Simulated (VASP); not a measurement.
# TiNi in VASP: a series of runs

The runs below take TiNi through single point, with PBEsol.

All numbers are computed with VASP 6.6.1; they aren't measurements. Logs are shortened: lines on timing, memory, paths and dates and some standing lists are left out, and cuts for length are marked.

**1. The cell of the first run**

Symmetry: P4/mmm, No. 123, tetragonal system. The conventional cell has a = 2.736 Å, b = 2.736 Å, c = 3.581 Å, α = 90.00°, β = 90.00°, γ = 90.00°. Ti (site symmetry 4/mmm) has 8 Ni at 2.64 Å and 6 Ti at 2.74 to 3.58 Å within 3.6 Å. Within 3.6 Å of Ni (site symmetry 4/mmm) lie 8 Ti at 2.64 Å and 6 Ni at 2.74 to 3.58 Å.

**2. Single point, PBEsol, collinear spin, ferromagnetic start**

INCAR reads:

```
SYSTEM = TiNi
PREC = Accurate
ENCUT = 520
EDIFF = 1E-6
ISMEAR = -1
SIGMA = 0.1
LREAL = .FALSE.
LASPH = .TRUE.
NELM = 150
ALGO = Normal
ISIF = 2
LWAVE = .FALSE.
LCHARG = .FALSE.
ISPIN = 2
MAGMOM = 0 1
LORBIT = 11
LMAXMIX = 4
GGA = PS
NBANDS = 22
```

KPOINTS reads:

```
regular mesh
0
G
  13 13 10
  0 0 0
```

POSCAR reads:

```
TiNi
1.0
    2.7358030000      0.0000000000      0.0000000000
    0.0000000000      2.7358030000      0.0000000000
    0.0000000000      0.0000000000      3.5814100000
Ti Ni
1 1
Direct
    0.5000000000      0.5000000000      0.5000000000
    0.0000000000      0.0000000000      0.0000000000
```

Potentials or basis: VASP PAW PBE potentials, release 64 (Ti_sv, Ni).

Started as:

```
$ cat potpaw_PBE.64/Ti_sv/POTCAR potpaw_PBE.64/Ni/POTCAR > POTCAR
$ mpirun -np 1 vasp_std > vasp.out
```

OUTCAR:

```text
SYSTEM = TiNi
   PREC = Accurate
   ENCUT = 520
   EDIFF = 1E-6
   ISMEAR = -1
   LREAL = .FALSE.
   LASPH = .TRUE.
   NELM = 150
   ISIF = 2
   ISPIN = 2
   LORBIT = 11
   GGA = PS

 ion  position               nearest neighbor table
   1  0.500  0.500  0.500-   2 2.64   2 2.64   2 2.64   2 2.64   2 2.64   2 2.64   2 2.64   2 2.64

   2  0.000  0.000  0.000-   1 2.64   1 2.64   1 2.64   1 2.64   1 2.64   1 2.64   1 2.64   1 2.64

  LATTYP: Found a simple tetragonal cell.
 ALAT       =     2.7358030000
 C/A-ratio  =     1.3090891413

  Lattice vectors:

 A1 = (   2.7358030000,   0.0000000000,   0.0000000000)
 A2 = (   0.0000000000,   2.7358030000,   0.0000000000)
 A3 = (   0.0000000000,   0.0000000000,   3.5814100000)

Analysis of symmetry for initial positions (statically):
=====================================================================
 Subroutine PRICEL returns:
 Original cell was already a primitive cell.

 Routine SETGRP: Setting up the symmetry group for a
 simple tetragonal supercell.

 Subroutine GETGRP returns: Found 16 space group operations
 (whereof 16 operations were pure point group operations)
 out of a pool of 16 trial point group operations.

The static configuration has the point symmetry D_4h.

Analysis of symmetry for dynamics (positions and initial velocities):
=====================================================================
 Subroutine PRICEL returns:
 Original cell was already a primitive cell.

 Routine SETGRP: Setting up the symmetry group for a
 simple tetragonal supercell.

 Subroutine GETGRP returns: Found 16 space group operations
 (whereof 16 operations were pure point group operations)
 out of a pool of 16 trial point group operations.

The dynamic configuration has the point symmetry D_4h.

Analysis of structural, dynamic, and magnetic symmetry:
=====================================================================
 Subroutine PRICEL returns:
 Original cell was already a primitive cell.

 Routine SETGRP: Setting up the symmetry group for a
 simple tetragonal supercell.

 Subroutine GETGRP returns: Found 16 space group operations
 (whereof 16 operations were pure point group operations)
 out of a pool of 16 trial point group operations.

The overall configuration has the point symmetry D_4h.

 Subroutine INISYM returns: Found 16 space group operations
 (whereof 16 operations are pure point group operations),
 and found     1 'primitive' translations

[... 115 lines left out ...]
  volume/ion in A,a.u.               =      13.40        90.45
  Fermi-wavevector in a.u.,A,eV,Ry     =   1.532761  2.896499 31.964941  2.349357
  Thomas-Fermi vector in A             =   2.639922
   LORBIT       =     11    0 simple, 1 ext, 2 COOP (PROOUT), +10 PAW based schemes
   GGA     = PS    functional components
   LHFCALC =     F    Hartree Fock is set to
   AEXX    =    0.0000 exact exchange contribution
   IVDW    =     0    specifies the selected vdW correction
   LEPSILON=     F    determine dielectric tensor
   LRPA    =     F    only Hartree local field effects (RPA)
 spin polarized calculation
  energy-cutoff  :      520.00
  volume of cell :       26.81
 maximum number of plane-waves:       734
   NGX = 11   NGY = 11   NGZ = 13

 number of electron      22.0000032 magnetization      -0.0026498

 number of electron      22.0000032 magnetization       0.0000379

 Free energy of the ion-electron system (eV)
  ---------------------------------------------------
  ext. energy  EPLUGINS =         0.00000000
  ---------------------------------------------------
  free energy    TOTEN  =       -15.18734183 eV

  energy without entropy =      -15.09937665  energy(sigma->0) =      -15.14335924

 E-fermi :   9.1998     XC(G=0): -12.6285

 val. band max:        9.1971692217   @ k =   0.3846   0.2308   0.2000
 cond. band min:       9.2083198113   @ k =   0.1538   0.0000   0.2000
 fundamental gap:      0.0111505896
 Fermi energy:         9.1997828379

 spin component 1

 k-point     1 :       0.0000    0.0000    0.0000
  band No.  band energies     occupation
      1     -47.4194      1.00000
      2     -23.7672      1.00000
      3     -23.4204      1.00000
      4     -23.4204      1.00000
      5       1.5790      1.00000
      6       5.3050      1.00000
[... 589 lines left out ...]
     21      24.9717      0.00000
     22      25.0663      0.00000

 [... further k-points ...]

 spin component 2

 k-point     1 :       0.0000    0.0000    0.0000
  band No.  band energies     occupation
      1     -47.4194      1.00000
      2     -23.7672      1.00000
      3     -23.4203      1.00000
      4     -23.4203      1.00000
      5       1.5790      1.00000
      6       5.3050      1.00000
[... 589 lines left out ...]
     21      24.9717      0.00000
     22      25.0663      0.00000

 [... further k-points ...]

------------------------ aborting loop because EDIFF is reached ----------------------------------------

  FORCE on cell =-STRESS in cart. coord.  units (eV):
  Direction    XX          YY          ZZ          XY          YZ          ZX
  --------------------------------------------------------------------------------------
  -------------------------------------------------------------------------------------
  Total       -0.8931358     -0.8931358     -1.3419750      0.0000000     -0.0000000      0.0000000
  in kB      -53.3831769    -53.3831769    -80.2105198      0.0000000     -0.0000000      0.0000000
  external PRESSURE =     -62.3256246 kB  Pullay stress =       0.0000000 kB

 VOLUME and BASIS-vectors are now :
 -----------------------------------------------------------------------------
  energy-cutoff  :      520.00
  volume of cell :       26.81
      direct lattice vectors                 reciprocal lattice vectors
     2.735803000  0.000000000  0.000000000     0.365523395  0.000000000  0.000000000
     0.000000000  2.735803000  0.000000000     0.000000000  0.365523395  0.000000000
     0.000000000  0.000000000  3.581410000     0.000000000  0.000000000  0.279219637

 POSITION                                       TOTAL-FORCE (eV/Angst)
 -----------------------------------------------------------------------------------
      1.36790      1.36790      1.79070         0.000000      0.000000      0.000000
      0.00000      0.00000      0.00000         0.000000      0.000000      0.000000
 -----------------------------------------------------------------------------------
    total drift:                               -0.000000      0.000000      0.000000

  FREE ENERGIE OF THE ION-ELECTRON SYSTEM (eV)
  ---------------------------------------------------
  free  energy   TOTEN  =       -15.1873418274 eV

  energy  without entropy=      -15.0993766458  energy(sigma->0) =      -15.14335924

 total charge

# of ion       s       p       d       tot
------------------------------------------
    1        2.247   6.147   1.917  10.311
    2        0.549   0.482   8.304   9.334
--------------------------------------------------
tot          2.796   6.628  10.220  19.645

 magnetization (x)

# of ion       s       p       d       tot
------------------------------------------
    1       -0.000   0.000   0.000   0.000
    2        0.000   0.000   0.000   0.000
--------------------------------------------------
tot         -0.000   0.000   0.000   0.000
```

OSZICAR:

```text
N       E                     dE             d eps       ncg     rms          rms(c)
DAV:   1     0.180302379858E+03    0.18030E+03   -0.10128E+04 15334   0.127E+03
DAV:   2    -0.145044698038E+01   -0.18175E+03   -0.17344E+03 14994   0.319E+02
DAV:   3    -0.171794672589E+02   -0.15729E+02   -0.15267E+02 22652   0.894E+01
DAV:   4    -0.177469228794E+02   -0.56746E+00   -0.56548E+00 15842   0.149E+01
DAV:   5    -0.177614824000E+02   -0.14560E-01   -0.14558E-01 17726   0.231E+00    0.158E+01
DAV:   6    -0.186819464217E+02   -0.92046E+00   -0.31031E+01 16916   0.685E+01    0.170E+01
DAV:   7    -0.154826534426E+02    0.31993E+01   -0.11433E+01 18046   0.426E+01    0.762E+00
DAV:   8    -0.152322530606E+02    0.25040E+00   -0.24233E+00 19518   0.145E+01    0.248E+00
DAV:   9    -0.151950902439E+02    0.37163E-01   -0.38309E-01 19616   0.630E+00    0.186E+00
DAV:  10    -0.151872908027E+02    0.77994E-02   -0.98297E-02 18650   0.322E+00    0.495E-01
DAV:  11    -0.151874547382E+02   -0.16394E-03   -0.25018E-03 17170   0.508E-01    0.234E-01
DAV:  12    -0.151873316736E+02    0.12306E-03   -0.16428E-03 18696   0.395E-01    0.441E-02
DAV:  13    -0.151873490941E+02   -0.17421E-04   -0.13094E-04 17302   0.872E-02    0.206E-02
DAV:  14    -0.151873450595E+02    0.40345E-05   -0.94272E-06 17546   0.267E-02    0.147E-02
DAV:  15    -0.151873424075E+02    0.26520E-05   -0.21778E-06 12694   0.138E-02    0.962E-03
DAV:  16    -0.151873418274E+02    0.58006E-06   -0.77404E-07  8172   0.828E-03
   1 F= -.15187342E+02 E0= -.15143359E+02  d E =-.879652E-01  mag=    -0.0000
```

Run time: 3.7 min. Hardware: 1 thread of Intel Xeon 8259CL, shared host; peak memory 0.26 GiB.

What came out:

```
Free energy                                           : -15.1873 eV
Pressure                                              : -6.2 GPa
Band gap on the k mesh                                : zero (filled and empty bands overlap)
Net moment                                            : 0.00 μB per cell
Valence electrons inside the program's atomic spheres : Ti 10.31; Ni 9.33
```

Stress tensor (GPa, compression positive):
```
-5.34  0.00  0.00
 0.00 -5.34  0.00
 0.00  0.00 -8.02
```

Caveat: the cell stands under tension; the PAW data sets were made with another functional, which shifts forces and pressure a little.

**3. Single point, PBEsol, collinear spin, ferromagnetic start**

INCAR reads:

```
ALGO = Normal ; EDIFF = 1E-6
ENCUT = 520 ; GGA = PS
ISIF = 2 ; ISMEAR = -1
ISPIN = 2 ; LASPH = True
LCHARG = False ; LMAXMIX = 4
LORBIT = 11 ; LREAL = False
LWAVE = False ; MAGMOM = 0 1
NBANDS = 22 ; NELM = 150
PREC = Accurate ; SIGMA = 0.1
```

KPOINTS reads:

```
k-points
0
Gamma
  13 13 10
```

POSCAR reads:

```
TiNi
1.0
    2.7358030000      0.0136790150      0.0136790150
    0.0136790150      2.7358030000      0.0136790150
    0.0179070500      0.0179070500      3.5814100000
Ti Ni
1 1
Direct
    0.5000000000      0.5000000000      0.5000000000
    0.0000000000      0.0000000000      0.0000000000
```

Potentials or basis: VASP PAW PBE potentials, release 64 (Ti_sv, Ni).

Started as:

```
$ cat potpaw_PBE.64/Ti_sv/POTCAR potpaw_PBE.64/Ni/POTCAR > POTCAR
$ mpirun -np 1 vasp_std > vasp.out
```

Run time: 3.5 min. Hardware: 1 thread of Intel Xeon 6975P-C (Granite Rapids), shared host; peak memory 0.48 GiB.

Results (log left out):

- Free energy: -15.1860 eV
- Pressure: -6.2 GPa
- Band gap on the k mesh: zero (filled and empty bands overlap)
- Net moment: 0.00 μB per cell
- Valence electrons inside the program's atomic spheres: Ti 10.31; Ni 9.33

Stress tensor (GPa, compression positive):
```
-5.31 -0.31 -0.68
-0.31 -5.31 -0.68
-0.68 -0.68 -7.99
```

Levels at points of the mesh, in eV from the Fermi level:
Spin up:
```
           k point  band 7  band 8  band 9  band 10  band 11  band 12  band 13  band 14  band 15  band 16
(0.00, 0.00, 0.00)   -3.39   -1.88   -1.83    -1.21    -0.29     0.65     2.92     2.94     3.38     3.85
(0.00, 0.00, 0.50)   -2.81   -1.65   -1.63    -1.61    -1.15    -1.04     1.78     1.92     1.96     3.29
```
Spin down:
```tsv
k point	band 9	band 10	band 11	band 12	band 13	band 14
(0.00, 0.00, 0.00)	-1.83	-1.21	-0.29	0.65	2.92	2.94
(0.00, 0.00, 0.50)	-1.63	-1.61	-1.15	-1.04	1.78	1.92
```

Caveat: the cell stands under tension; the PAW data sets were made with another functional, which shifts forces and pressure a little.

[end of part 1 of 2]
